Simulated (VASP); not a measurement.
Write the native input for VASP 6.6.1 that does the following.

- Task: single point
- Functional: r2SCAN
- Potentials or basis: VASP PAW PBE potentials, release 64 (Li_sv)
- Cutoff: 520 eV
- k mesh: 13 × 13 × 13
- Occupations: fermi-dirac, width 0.1 eV
- Spin: no spin polarisation
- Dipole correction: no
- Further INCAR settings: ALGO = Normal; EDIFF = 1e-06; NBANDS = 8

The system is Li.

```
Li
1.0
     2.72764    0.00000    0.00000
     0.00000    2.72764    0.00000
     0.00000    0.00000    2.72764
Li
1
Cartesian
  0.0000 0.0000 0.0000
```

This isn't the form of Li at room conditions, which is bcc.

One way to write it, as run:

POSCAR

```
Li
1.0
    2.7276378943      0.0000000000      0.0000000000
    0.0000000000      2.7276378943      0.0000000000
    0.0000000000      0.0000000000      2.7276378943
Li
1
Direct
    0.0000000000      0.0000000000      0.0000000000
```

INCAR.step1

```
SYSTEM = Li
PREC = Accurate
ENCUT = 520
ISMEAR = -1
SIGMA = 0.1
LREAL = .FALSE.
LASPH = .TRUE.
NELM = 80
NBANDS = 8
GGA = PE
ALGO = Normal
EDIFF = 1E-4
LWAVE = .TRUE.
LCHARG = .FALSE.
```

INCAR.step2

```
SYSTEM = Li
PREC = Accurate
ENCUT = 520
EDIFF = 1E-6
ISMEAR = -1
SIGMA = 0.1
LREAL = .FALSE.
LASPH = .TRUE.
NELM = 80
ALGO = Normal
ISIF = 2
LWAVE = .FALSE.
LCHARG = .TRUE.
METAGGA = R2SCAN
LMIXTAU = .TRUE.
LELF = .TRUE.
LVHAR = .TRUE.
NBANDS = 8
ISTART = 1
```

KPOINTS

```
Automatic mesh
0
G
  13 13 13
  0 0 0
```

Potentials or basis: VASP PAW PBE potentials, release 64 (Li_sv).

The run is started by

```console
$ cat potpaw_PBE.64/Li_sv/POTCAR > POTCAR
$ cp INCAR.step1 INCAR
$ mpirun -np 1 vasp_std > vasp.out
$ cp INCAR.step2 INCAR
$ mpirun -np 1 vasp_std > vasp.out
```

Results of the run:

The band gap on the k mesh is zero (an odd number of electrons rules out a gap without spin polarisation).

It took 37 s on 1 thread of Intel Xeon 8481C, on a shared host, peak memory 0.12 GiB.
